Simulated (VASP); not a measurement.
# Be24Cl in VASP: a series of runs

Runs on Be24Cl. Level: LDA. Tasks: single point.

Program: VASP 6.6.1. These are calculated values, not measurements. Logs are shortened: lines on timing, memory, paths and dates and some standing lists are left out, and cuts for length are marked.

## Step 1: The cell of the first run

The cell holds a slab with vacuum, 25 atoms: a = 4.452 Å, b = 7.033 Å, c = 19.800 Å, α = 90.00°, β = 90.00°, γ = 90.00°.

## Step 2: Single point, LDA

The input, INCAR:

```
SYSTEM = Be24Cl
PREC = Accurate
ENCUT = 520
EDIFF = 1E-6
ISMEAR = 0
SIGMA = 0.1
LREAL = Auto
LASPH = .TRUE.
NELM = 60
ALGO = Normal
ISIF = 2
LWAVE = .FALSE.
LCHARG = .TRUE.
LDIPOL = .TRUE.
IDIPOL = 3
DIPOL = 0.5 0.5 0.321
GGA = CA
LELF = .TRUE.
LVHAR = .TRUE.
LVACPOTAV = .TRUE.
NBANDS = 46
```

The input, KPOINTS:

```
regular mesh
0
G
  6 4 1
  0 0 0
```

The input, POSCAR:

```
Be24Cl
1.0
    4.4524297778      0.0000000000      0.0000000000
    0.0000000000      7.0331519559      0.0000000000
    0.0000000000      0.0000000000     19.7998741415
Be Cl
24 1
Direct
    0.0000000000      0.3750000000      0.2020214862
    0.0000000000      0.8750000000      0.2020214862
    0.5000000000      0.3750000000      0.2020214862
    0.5000000000      0.8750000000      0.2020214862
    0.2500000000      0.1250000000      0.2344789088
    0.2500000000      0.6250000000      0.2344789088
    0.7500000000      0.1250000000      0.2344789088
    0.7500000000      0.6250000000      0.2344789088
    0.2500000000      0.3750000000      0.2993937541
    0.2500000000      0.8750000000      0.2993937541
    0.7500000000      0.3750000000      0.2993937541
    0.7500000000      0.8750000000      0.2993937541
    0.0000000000      0.1250000000      0.3261495625
    0.0000000000      0.6250000000      0.3261495625
    0.5000000000      0.1250000000      0.3261495625
    0.5000000000      0.6250000000      0.3261495625
    0.0000000000      0.3750000000      0.3969669015
    0.0000000000      0.8750000000      0.3969669015
    0.5000000000      0.3750000000      0.3969669015
    0.5000000000      0.8750000000      0.3969669015
    0.2500000000      0.1250000000      0.4191882273
    0.2500000000      0.6250000000      0.4191882273
    0.7500000000      0.1250000000      0.4191882273
    0.7500000000      0.6250000000      0.4191882273
    0.2500000000      0.1250000000      0.5173991739
```

Potentials or basis: VASP PAW LDA potentials, release 64 (Be, Cl).

Run with:

```bash
cat potpaw_LDA.64/Be/POTCAR potpaw_LDA.64/Cl/POTCAR > POTCAR
mpirun -np 1 vasp_std > vasp.out
```

OUTCAR:

```text
SYSTEM = Be24Cl
   PREC = Accurate
   ENCUT = 520
   EDIFF = 1E-6
   ISMEAR = 0
   LREAL = Auto
   LASPH = .TRUE.
   NELM = 60
   ISIF = 2
   GGA = CA

 ion  position               nearest neighbor table
   1  0.000  0.375  0.202-   5 2.18   6 2.18   7 2.18   8 2.18   3 2.23   3 2.23  11 2.23   9 2.23

   2  0.000  0.875  0.202-   5 2.18   6 2.18   7 2.18   8 2.18   4 2.23   4 2.23  12 2.23  10 2.23

   3  0.500  0.375  0.202-   5 2.18   6 2.18   7 2.18   8 2.18   1 2.23   1 2.23  11 2.23   9 2.23
[... 39 lines left out ...]
  23  0.750  0.125  0.419-  17 2.13  18 2.13  19 2.13  20 2.13  13 2.15  15 2.15  21 2.23  21 2.23

  24  0.750  0.625  0.419-  17 2.13  18 2.13  19 2.13  20 2.13  14 2.15  16 2.15  22 2.23  22 2.23

  25  0.250  0.125  0.517-  21 1.94

  LATTYP: Found a simple orthorhombic cell.
 ALAT       =     4.4524297778
 B/A-ratio  =     1.5796210849
 C/A-ratio  =     4.4469817896

  Lattice vectors:

 A1 = (   4.4524297778,   0.0000000000,   0.0000000000)
 A2 = (   0.0000000000,   7.0331519559,   0.0000000000)
 A3 = (   0.0000000000,   0.0000000000,  19.7998741415)

Analysis of symmetry for initial positions (statically):
=====================================================================
 Subroutine PRICEL returns:
 Original cell was already a primitive cell.

 Routine SETGRP: Setting up the symmetry group for a
 simple orthorhombic supercell.

 Subroutine GETGRP returns: Found  4 space group operations
 (whereof  1 operations were pure point group operations)
 out of a pool of  8 trial point group operations.

The static configuration has the point symmetry C_1 .
 The point group associated with its full space group is C_2v.

Analysis of symmetry for dynamics (positions and initial velocities):
=====================================================================
 Subroutine PRICEL returns:
 Original cell was already a primitive cell.

 Routine SETGRP: Setting up the symmetry group for a
 simple orthorhombic supercell.

 Subroutine GETGRP returns: Found  4 space group operations
 (whereof  1 operations were pure point group operations)
 out of a pool of  8 trial point group operations.

The dynamic configuration has the point symmetry C_1 .
 The point group associated with its full space group is C_2v.

 Subroutine INISYM returns: Found  4 space group operations
 (whereof  1 operations are pure point group operations),
 and found     1 'primitive' translations

----------------------------------------------------------------------------------------

                                     Primitive cell

  volume of cell :     620.0254

  direct lattice vectors                    reciprocal lattice vectors
     4.452429778  0.000000000  0.000000000     0.224596468  0.000000000  0.000000000
     0.000000000  7.033151956  0.000000000     0.000000000  0.142183761  0.000000000
     0.000000000  0.000000000 19.799874141     0.000000000  0.000000000  0.050505372

  length of vectors
     4.452429778  7.033151956 19.799874141     0.224596468  0.142183761  0.050505372

  position of ions in fractional coordinates (direct lattice)
     0.000000000  0.375000000  0.202021486
     0.000000000  0.875000000  0.202021486
     0.500000000  0.375000000  0.202021486
     0.500000000  0.875000000  0.202021486
     0.250000000  0.125000000  0.234478909
     0.250000000  0.625000000  0.234478909
[... 17 lines left out ...]
     0.750000000  0.625000000  0.419188227
     0.250000000  0.125000000  0.517399174

  ion indices of the primitive-cell ions
   primitive index   ion index
                 1           1
                 2           2
                 3           3
                 4           4
                 5           5
                 6           6
[... 17 lines left out ...]
                24          24
                25          25

----------------------------------------------------------------------------------------

 KPOINTS: regular mesh

Automatic generation of k-mesh.
 Grid dimensions read from file:
 generate k-points for:    6    4    1

 Generating k-lattice:

  Cartesian coordinates                     Fractional coordinates (reciprocal lattice)
     0.037432745  0.000000000  0.000000000     0.166666667  0.000000000  0.000000000
     0.000000000  0.035545940  0.000000000     0.000000000  0.250000000  0.000000000
     0.000000000  0.000000000  0.050505372     0.000000000  0.000000000  1.000000000

  Length of vectors
     0.037432745  0.035545940  0.050505372

  Shift w.r.t. Gamma in fractional coordinates (k-lattice)
     0.000000000  0.000000000  0.000000000

 Subroutine IBZKPT returns following result:
 ===========================================

 Found     12 irreducible k-points:

 Following reciprocal coordinates:
            Coordinates               Weight
  0.000000  0.000000  0.000000      1.000000
  0.166667  0.000000  0.000000      2.000000
  0.333333  0.000000  0.000000      2.000000
  0.500000  0.000000  0.000000      1.000000
  0.000000  0.250000  0.000000      2.000000
  0.166667  0.250000  0.000000      4.000000
  0.333333  0.250000  0.000000      4.000000
  0.500000  0.250000  0.000000      2.000000
  0.000000  0.500000  0.000000      1.000000
  0.166667  0.500000  0.000000      2.000000
  0.333333  0.500000  0.000000      2.000000
  0.500000  0.500000  0.000000      1.000000
   k-points           NKPTS =     12   k-points in BZ     NKDIM =     12   number of bands    NBANDS=     46
   number of dos      NEDOS =    301   number of ions     NIONS =     25
   total plane-waves  NPLWV = 291600
   dimension x,y,z NGX =    36 NGY =   54 NGZ =  150
   dimension x,y,z NGXF=    72 NGYF=  108 NGZF=  300
   ions per type =              24   1
   NGX,Y,Z   is equivalent  to a cutoff of  13.44, 12.76, 12.59 a.u.
   NGXF,Y,Z  is equivalent  to a cutoff of  26.88, 25.53, 25.19 a.u.
 SYSTEM =  Be24Cl
   PREC   = accura    normal or accurate (medium, high low for compatibility)
   ISTART =      0    job   : 0-new  1-cont  2-samecut
   ICHARG =      2    charge: 1-file 2-atom 10-const
   ISPIN  =      1    spin polarized calculation?
   LNONCOLLINEAR =      F non collinear calculations
   LSORBIT =      F    spin-orbit coupling
   LASPH  =      T    aspherical Exc in radial PAW
   ENCUT  =  520.0 eV  38.22 Ry    6.18 a.u.   8.28 13.08 36.81*2*pi/ulx,y,z
   NELM   =     60;   NELMIN=  2; NELMDL= -5     # of ELM steps
   EDIFF  = 0.1E-05   stopping-criterion for ELM
   LREAL  =      T    real-space projection
   EDIFFG = 0.1E-04   stopping-criterion for IOM
   NSW    =      0    number of steps for IOM
   IBRION =     -1    ionic relax: 0-MD 1-quasi-New 2-CG
   NFREE  =      0    steps in history (QN), initial steepest desc. (CG)
   ISIF   =      2    stress and relaxation
   ISYM   =      2    0-nonsym 1-usesym 2-fastsym
   POTIM  = 0.5000    time-step for ionic-motion
   TEBEG  =    0.0;   TEEND  =   0.0 temperature during run
   PSTRESS=    0.0 pullay stress
   NELECT =      55.0000    total number of electrons
   NUPDOWN=      -1.0000    fix difference up-down
   EMIN   =  10.00;   EMAX   =-10.00  energy-range for DOS
   EFERMI =   0.00;   METHOD = LEGACY
   ISMEAR =     0;   SIGMA  =   0.10  broadening in eV -4-tet -1-fermi 0-gaus
   EFERMI_NEDOS =   21; number of points for ismear=-14 and -15
   IALGO  =     38    algorithm
   IMIX   =      4    mixing-type and parameters
     AMIX     =   0.40;   BMIX     =  1.00
     AMIX_MAG =   1.60;   BMIX_MAG =  1.00
  volume/ion in A,a.u.               =      24.80       167.37
  Fermi-wavevector in a.u.,A,eV,Ry     =   0.730117  1.379721  7.252872  0.533071
  Thomas-Fermi vector in A             =   1.822008
   LORBIT       =      0    0 simple, 1 ext, 2 COOP (PROOUT), +10 PAW based schemes
   GGA     = CA    functional components
   LHFCALC =     F    Hartree Fock is set to
   AEXX    =    0.0000 exact exchange contribution
   IVDW    =     0    specifies the selected vdW correction
   LEPSILON=     F    determine dielectric tensor
   LRPA    =     F    only Hartree local field effects (RPA)
 non-spin polarized calculation
 Gauss-broadening in eV      SIGMA  =   0.10
  energy-cutoff  :      520.00
  volume of cell :      620.03
 maximum number of plane-waves:     16734
 NGX is ok and might be reduce to    36

 dipolmoment           0.000000      0.000000     -0.023264 electrons x Angstroem

 number of electron      54.9999998 magnetization

 dipolmoment           0.000000      0.000000      0.248980 electrons x Angstroem

 Free energy of the ion-electron system (eV)
  ---------------------------------------------------
  ext. energy  EPLUGINS =         0.00000000
  ---------------------------------------------------
  free energy    TOTEN  =       -96.53981031 eV

  energy without entropy =      -96.51389546  energy(sigma->0) =      -96.52685288

 E-fermi :  -1.4432     XC(G=0):  -4.4894

 val. band max:       -1.4482747080   @ k =   0.0000   0.0000   0.0000
 cond. band min:      -1.4364355900   @ k =   0.0000   0.0000   0.0000
 fundamental gap:      0.0118391179
 Fermi energy:        -1.4432147919

 k-point     1 :       0.0000    0.0000    0.0000
  band No.  band energies     occupation
      1     -16.1564      2.00000
      2     -11.7234      2.00000
      3      -9.6274      2.00000
      4      -9.5984      2.00000
      5      -9.5806      2.00000
      6      -7.5308      2.00000
[... 493 lines left out ...]
     38       3.3005      0.00000
     39       3.4333      0.00000
 [bands above 39 left out]

------------------------ aborting loop because EDIFF is reached ----------------------------------------

  FORCE on cell =-STRESS in cart. coord.  units (eV):
  Direction    XX          YY          ZZ          XY          YZ          ZX
  --------------------------------------------------------------------------------------
  -------------------------------------------------------------------------------------
  Total        1.9245531     -4.4204603     -0.6942960      0.0000000      0.0000000      0.0000000
  in kB        4.9731433    -11.4226946     -1.7940962      0.0000000      0.0000000      0.0000000
  external PRESSURE =      -2.7478825 kB  Pullay stress =       0.0000000 kB

 VOLUME and BASIS-vectors are now :
 -----------------------------------------------------------------------------
  energy-cutoff  :      520.00
  volume of cell :      620.03
      direct lattice vectors                 reciprocal lattice vectors
     4.452429778  0.000000000  0.000000000     0.224596468  0.000000000  0.000000000
     0.000000000  7.033151956  0.000000000     0.000000000  0.142183761  0.000000000
     0.000000000  0.000000000 19.799874141     0.000000000  0.000000000  0.050505372

 POSITION                                       TOTAL-FORCE (eV/Angst)
 -----------------------------------------------------------------------------------
      0.00000      2.63743      4.00000         0.000797      0.043893      0.572609
      0.00000      6.15401      4.00000         0.000797     -0.043893      0.572609
      2.22621      2.63743      4.00000        -0.000797      0.043893      0.572609
      2.22621      6.15401      4.00000        -0.000797     -0.043893      0.572609
      1.11311      0.87914      4.64265         0.000000      0.000000     -0.577661
      1.11311      4.39572      4.64265         0.000000      0.000000     -0.719935
[... 17 lines left out ...]
      3.33932      4.39572      8.29987         0.000000      0.000000      0.121914
      1.11311      0.87914     10.24444         0.000000      0.000000      0.014448
 -----------------------------------------------------------------------------------
    total drift:                                0.000000     -0.000000     -0.001701

  FREE ENERGIE OF THE ION-ELECTRON SYSTEM (eV)
  ---------------------------------------------------
  free  energy   TOTEN  =       -96.5398103113 eV

  energy  without entropy=      -96.5138954584  energy(sigma->0) =      -96.52685288

 vacuum level on the upper side and lower side of the slab         4.546         3.107
```

Wall time 7.8 min (1 thread of Intel Xeon 6975P-C (Granite Rapids), shared host); peak memory 0.58 GiB.

What came out:

```yaml
Free_energy: -96.5398 eV
Largest_force: 0.784 eV/Å
Band_gap_on_the_k_mesh: zero (an odd number of electrons rules out a gap without spin polarisation)
```

Forces on the atoms (eV/Å):
```
Be   0.001  0.044  0.573
Be   0.001 -0.044  0.573
Be  -0.001  0.044  0.573
Be  -0.001 -0.044  0.573
Be   0.000  0.000 -0.578
Be   0.000  0.000 -0.720
Be   0.000  0.000 -0.558
Be   0.000  0.000 -0.784
Be   0.000  0.068  0.049
Be   0.000 -0.068  0.049
Be   0.000  0.100 -0.077
Be   0.000 -0.100 -0.077
Be   0.070  0.000  0.359
Be  -0.086  0.000 -0.031
Be  -0.070  0.000  0.359
Be   0.086  0.000 -0.031
Be  -0.154  0.325 -0.319
Be  -0.154 -0.325 -0.319
Be   0.154  0.325 -0.319
Be   0.154 -0.325 -0.319
Be   0.000  0.000  0.751
Be   0.000  0.000 -0.034
Be   0.000  0.000  0.173
Be   0.000  0.000  0.122
Cl   0.000  0.000  0.014
```

Levels at points of the mesh, in eV from the Fermi level:
| k point | band 23 | band 24 | band 25 | band 26 | band 27 | band 28 | band 29 | band 30 | band 31 | band 32 |
| --- | --- | --- | --- | --- | --- | --- | --- | --- | --- | --- |
| (0.00, 0.00, 0.00) | -2.03 | -1.71 | -1.57 | -0.86 | -0.01 | 0.01 | 0.51 | 0.81 | 1.54 | 2.12 |
| (0.50, 0.00, 0.00) | -1.48 | -0.87 | -0.58 | -0.37 | 0.83 | 0.89 | 1.45 | 1.56 | 1.57 | 1.59 |
| (0.00, 0.50, 0.00) | -1.52 | -1.50 | -0.95 | -0.95 | -0.87 | -0.72 | 0.27 | 0.45 | 1.47 | 2.30 |
| (0.50, 0.50, 0.00) | -1.79 | -1.45 | -0.43 | -0.08 | -0.03 | 0.19 | 0.56 | 0.66 | 0.73 | 1.02 |

## Step 3: Single point, LDA

The input, INCAR:

```
SYSTEM = Be24Cl
  PREC = Accurate
  ENCUT = 520
  EDIFF = 1E-6
  ISMEAR = 0
  SIGMA = 0.1
  LREAL = Auto
  LASPH = .TRUE.
  NELM = 80
  ALGO = Normal
  ISIF = 2
  LWAVE = .FALSE.
  LCHARG = .FALSE.
  LDIPOL = .TRUE.
  IDIPOL = 3
  DIPOL = 0.5 0.5 0.320
  NBANDS = 46
```

KPOINTS is that of step 2.

Edit POSCAR of step 2 so:

```diff
@@ -32,2 +32,2 @@
     0.7500000000      0.6250000000      0.4191882273
-    0.2500000000      0.1250000000      0.5173991739
+    0.2500000000      0.3750000000      0.4949440215
```

Potentials or basis: VASP PAW LDA potentials, release 64 (Be, Cl).

Run with:

```bash
cat potpaw_LDA.64/Be/POTCAR potpaw_LDA.64/Cl/POTCAR > POTCAR
mpirun -np 1 vasp_std > vasp.out
```

It took 9.1 min on 1 thread of Intel Xeon 6975P-C (Granite Rapids), shared host; peak memory 0.59 GiB.

Results (log left out):

- Free energy: -96.0531 eV
- Largest force: 0.894 eV/Å
- Band gap on the k mesh: zero (an odd number of electrons rules out a gap without spin polarisation)

Forces in eV/Å, atoms in the order of the input:
```
Be   0.101  0.000  0.542
Be  -0.167  0.000  0.525
Be  -0.101  0.000  0.542
Be   0.167  0.000  0.525
Be   0.000  0.090 -0.586
Be   0.000 -0.090 -0.586
Be   0.000 -0.072 -0.786
Be   0.000  0.072 -0.786
Be   0.000  0.000  0.285
Be   0.000  0.000  0.110
Be   0.000  0.000 -0.401
Be   0.000  0.000  0.385
Be   0.064  0.104  0.180
Be   0.064 -0.104  0.180
Be  -0.064  0.104  0.180
Be  -0.064 -0.104  0.180
Be  -0.884  0.000 -0.134
Be  -0.037  0.000  0.159
Be   0.884  0.000 -0.134
Be   0.037  0.000  0.159
Be   0.000 -0.525  0.207
Be   0.000  0.525  0.207
Be   0.000 -0.234 -0.476
Be   0.000  0.234 -0.476
Cl   0.000  0.000  0.000
```

Levels at points of the mesh, in eV from the Fermi level:
```
           k point  band 25  band 26  band 27  band 28  band 29  band 30
(0.00, 0.00, 0.00)    -1.29    -1.26    -0.27     0.22     0.29     0.61
(0.50, 0.00, 0.00)    -0.75     0.10     0.42     0.47     0.96     1.26
(0.00, 0.50, 0.00)    -1.33    -1.15    -1.10    -0.35     0.21     0.25
(0.50, 0.50, 0.00)    -0.71    -0.55    -0.09     0.09     0.18     0.27
```

## Step 4: Single point, LDA

The input, INCAR:

```
PREC = Accurate ; ENCUT = 520
EDIFF = 1E-6 ; ISMEAR = 0
SIGMA = 0.1 ; LREAL = Auto
LASPH = T ; NELM = 100
ALGO = Normal ; ISIF = 2
LWAVE = F ; LCHARG = F
LDIPOL = T ; IDIPOL = 3
DIPOL = 0.5 0.5 0.321 ; NBANDS = 46
```

The input, KPOINTS:

```
Automatic mesh
0
Gamma
  6 4 1
```

Edit POSCAR of step 3 so:

```diff
@@ -32,2 +32,2 @@
     0.7500000000      0.6250000000      0.4191882273
-    0.2500000000      0.3750000000      0.4949440215
+    0.5000000000      0.3750000000      0.5076183262
```

Run with:

```bash
cat potpaw_LDA.64/Be/POTCAR potpaw_LDA.64/Cl/POTCAR > POTCAR
mpirun -np 1 vasp_std > vasp.out
```

It took 19 min on 1 thread of Intel Xeon Platinum 8488C (Sapphire Rapids), shared host; peak memory 0.59 GiB.

It converged, with:

- Free energy: -95.8224 eV
- Largest force: 0.934 eV/Å
- Band gap on the k mesh: zero (an odd number of electrons rules out a gap without spin polarisation)

Forces on the atoms (eV/Å):
```
Be   0.000  0.000  0.496
Be   0.000  0.000  0.599
Be   0.000  0.000  0.548
Be   0.000  0.000  0.450
Be  -0.002 -0.001 -0.671
Be  -0.002  0.001 -0.671
Be   0.002 -0.001 -0.671
Be   0.002  0.001 -0.671
Be  -0.196  0.000  0.077
Be  -0.062  0.000  0.154
Be   0.196  0.000  0.077
Be   0.062  0.000  0.154
Be   0.000  0.017 -0.081
Be   0.000 -0.017 -0.081
Be   0.000  0.026  0.344
Be   0.000 -0.026  0.344
Be   0.000  0.000 -0.934
Be   0.000  0.000  0.020
Be   0.000  0.000  0.400
Be   0.000  0.000 -0.081
Be  -0.178 -0.129  0.052
Be  -0.178  0.129  0.052
Be   0.178 -0.129  0.052
Be   0.178  0.129  0.052
Cl   0.000  0.000 -0.009
```

Levels at points of the mesh, in eV from the Fermi level:
```csv
k point,band 25,band 26,band 27,band 28,band 29,band 30
"(0.00, 0.00, 0.00)",-1.13,-1.09,-0.02,0.03,0.42,0.78
"(0.50, 0.00, 0.00)",-0.64,0.14,0.66,0.68,1.26,1.43
"(0.00, 0.50, 0.00)",-1.09,-0.97,-0.97,-0.55,0.14,0.35
"(0.50, 0.50, 0.00)",-0.56,-0.41,0.04,0.35,0.41,0.42
```

[end of part 1 of 2]

The gap in the log of VASP goes by the Fermi energy; the results here count the filled bands.